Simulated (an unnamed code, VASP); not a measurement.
**Two plane-wave programs on Ti**

```
Ti
1.0
     0.00000    2.27508    1.67059
     2.27508    0.00000    1.67059
     2.27508    2.27508    0.00000
Ti
1
Direct
  0.00000 0.00000 0.00000
```

Alike in both runs: task single point; functional LDA; k mesh 22 × 22 × 22; occupations gaussian, width 0.15 eV; no spin polarisation.

|  | VASP | unnamed code |
| --- | --- | --- |
| version | VASP 6.6.1 | unnamed code |
| potentials or method | VASP PAW LDA potentials, release 64 (Ti_sv) | scalar-relativistic, plane waves, PAW |
| plane-wave cutoff (eV) | 520 | 520 |
| valence electrons in the cell | 12 | 12 |

|  | VASP | unnamed code | unnamed code less VASP |
| --- | --- | --- | --- |
| gap on the k mesh at the Fermi level (eV) | none | none | - |
| pressure (GPa) | -9.0 | -8.9 | +0.04 |
| traceless stress, the component that is largest in VASP (GPa) | 0.42 | 0.43 | +0.004 |

The unnamed code warns that its potentials were made for another functional, while VASP's fit it. LDA's correlation is that of Perdew and Zunger in VASP and of Perdew and Wang (1992) in the unnamed code. A gap of «none» marks a metal or a gap that the smearing closes.

Run times:

|  | VASP | unnamed code |
| --- | --- | --- |
| wall time | not given | 3.6 s |
| run on | 1 core | 1 thread |
| processor | Intel Xeon Platinum 8559C (Emerald Rapids) | AMD EPYC 9R45 (Zen 5) |
| launch command | `mpirun -np 1 vasp_std > vasp.out` | `dft run input.yaml --threads 1 --pin off --max-ram 2048MiB --backend cpu --events-out ev --progress --plain --runs-dir out` |

Each run was timed once on a host shared with other jobs, which can slow it. A time includes anything else that the run computed. The unnamed code was a development build.
